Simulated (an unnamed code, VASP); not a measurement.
**BaHgI4 in VASP and in the unnamed code**

```xyz
6
Lattice="0.0000 4.8316 4.8316 4.8316 0.0000 4.8316 4.8316 4.8316 0.0000" Properties=species:S:1:pos:R:3 pbc="T T T"
Ba    0.0000    0.0000    0.0000
Hg    7.2474    7.2474    7.2474
I     3.6378    6.0255    6.0255
I     3.6378    3.6378    3.6378
I     6.0255    6.0255    3.6378
I     6.0255    3.6378    6.0255
```

Change from the starting cell: species swapped into the SmCu4Ag type (F-43m, No. 216).

Alike in both runs: task relaxation of cell and atoms; functional PBE; k mesh 2 × 2 × 2; occupations gaussian, width 0.15 eV; no spin polarisation.

|  | VASP | unnamed code |
| --- | --- | --- |
| version | VASP 6.6.1 | unnamed code |
| potentials or method | VASP PAW PBE potentials, release 64 (Ba_sv, Hg, I) | scalar-relativistic, plane waves, PAW |
| plane-wave cutoff (eV) | 600 | 420 |
| valence electrons in the cell | 50 | 98 |

|  | VASP | unnamed code | unnamed code less VASP |
| --- | --- | --- | --- |
| gap on the k mesh at the Fermi level, each at its own relaxed structure (eV) | none | none | - |
| relaxed volume (Å³/atom) | 43.75 | 43.13 | -0.621 |
| relaxed length of the cell vector where the two differ most in proportion (Å) | 7.187 | 7.153 | -0.0342 |

A gap of «none» marks a metal or a gap that the smearing closes. VASP's potentials hold 50 valence electrons a cell and the unnamed code's 98, so a difference there can come from the potentials and not from the codes.

The k mesh is coarse, so the values compare programs but aren't converged. Spin-orbit coupling is off throughout. Noted on VASP's run: the volume moved by over 15 %.

Time and hardware:

- unnamed code: 14 s of wall time on 1 thread of an Arm Neoverse V1, started by `dft run input.yaml --threads 1 --pin off --max-ram 2560MiB --backend cpu --events-out ev --progress --plain --runs-dir out`.

Each time is that of a single run on a host shared with other jobs, which can slow it. The unnamed code's time covers its whole relaxation, of 4 steps. The unnamed code was a development build.
